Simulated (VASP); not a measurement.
Crystal: Hg2Ru2O7.

```
CELL_PARAMETERS angstrom
0.00000 5.10055 5.10055
5.10055 0.00000 5.10055
5.10055 5.10055 0.00000
ATOMIC_POSITIONS crystal
Hg 0.12500 0.12500 0.12500
Hg 0.62500 0.12500 0.12500
Hg 0.12500 0.12500 0.62500
Hg 0.12500 0.62500 0.12500
Ru 0.62500 0.62500 0.62500
Ru 0.12500 0.62500 0.62500
Ru 0.62500 0.62500 0.12500
Ru 0.62500 0.12500 0.62500
O 0.55800 0.94200 0.94200
O 0.69200 0.30800 0.69200
O 0.94200 0.55800 0.55800
O 0.30800 0.69200 0.30800
O 0.94200 0.55800 0.94200
O 0.69200 0.69200 0.30800
O 0.55800 0.94200 0.55800
O 0.30800 0.30800 0.69200
O 0.69200 0.30800 0.30800
O 0.94200 0.94200 0.55800
O 0.30800 0.69200 0.69200
O 0.55800 0.55800 0.94200
O 0.00000 0.00000 0.00000
O 0.25000 0.25000 0.25000
```

Base run:

* Program: VASP 6.6.1
* Functional: PBE
* Potentials or basis: VASP PAW PBE potentials, release 64 (Hg, Ru_pv, O)
* Cutoff: 520 eV
* k mesh: 4 × 4 × 4
* Occupations: fermi-dirac, width 0.02 eV
* Spin: collinear spin, ferromagnetic start
* Starting moments: [0.0, 0.0, 0.0, 0.0, 2.0, 2.0, 2.0, 2.0, 0.0, 0.0, 0.0, 0.0, 0.0, 0.0, 0.0, 0.0, 0.0, 0.0, 0.0, 0.0, 0.0, 0.0] μB

Its results: pressure 5.7 GPa; net moment 0.92 μB per cell; largest force 0.067 eV/Å.

Task: The run is repeated on the same cell with these changes: k mesh from 4 × 4 × 4 to 6 × 6 × 6; occupations from fermi-dirac, width 0.02 eV to fermi-dirac, width 0.05 eV. What comes out?

Result: Pressure 5.6 GPa; net moment 0.00 μB per cell; largest force 0.068 eV/Å.

Caveats: the cell stands under pressure; a moment this small can come from the mesh or the smearing (at least some runs).

Cost: of two timed runs behind this (inputs of 22 atoms), the shorter needed 2.5 min of wall time and the longer 4.1 min, on one NVIDIA H100 GPU, with one MPI rank of Intel Xeon 8481C. Launch command: `mpirun -np 1 vasp_std > vasp.out`. The hosts were shared, so the times are rough.
